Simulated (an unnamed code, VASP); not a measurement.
# AlN: VASP beside the unnamed code

```
Al N
1.0
    -1.63784    2.83682    0.00000
     0.00000    0.00000    4.10063
     4.91352    2.83682    0.00000
Al N
4 4
Direct
  0.52400 0.75000 0.09896
  0.00000 0.75000 0.66667
  0.00000 0.25000 0.33333
  0.50000 0.25000 0.83333
  0.50000 0.25000 0.16667
  0.00000 0.25000 0.66667
  0.00000 0.75000 0.33333
  0.50000 0.75000 0.83333
```

Alike in both runs: task single point; functional LDA; k mesh 8 × 6 × 4; occupations gaussian, width 0.05 eV; no spin polarisation.

|  | VASP | unnamed code |
| --- | --- | --- |
| version | VASP 6.6.1 | unnamed code |
| potentials or method | VASP PAW LDA potentials, release 64 (Al, N), cutoff 520 eV | scalar-relativistic, plane waves, PAW |
| valence electrons in the cell | 32 | 32 |

VASP gave:

* gap on the k mesh at the Fermi level (eV): 2.79
* least direct gap on the mesh (eV): 2.79
* pressure (GPa): 11.0
* traceless stress, the component that is largest in VASP (GPa): 17.16
* rms of the force components (eV/Å): 4.359

Q: What did the unnamed code give for the same quantities?

A: gap on the k mesh at the Fermi level (eV): 2.79; least direct gap on the mesh (eV): 2.79; pressure (GPa): 10.1; traceless stress, the component that is largest in VASP (GPa): 16.72; rms of the force components (eV/Å): 4.295.

LDA's correlation is that of Perdew and Zunger in VASP and of Perdew and Wang (1992) in the unnamed code. Atom by atom the forces differ by 0.067 eV/Å (rms over components).

Time and hardware:

|  | VASP | unnamed code |
| --- | --- | --- |
| wall time | not given | 11 s |
| run on | 1 core | 2 threads |
| processor | Intel Xeon 6975P-C (Granite Rapids) | Arm Neoverse N1 |
| launch command | `mpirun -np 1 vasp_std > vasp.out` | `dft run input.yaml --threads 2 --pin off --max-ram 4096MiB --backend cpu --events-out ev --progress --plain --runs-dir out` |

Each run was timed once on a host shared with other jobs, which can slow it. A time includes anything else that the run computed. The unnamed code was a development build.
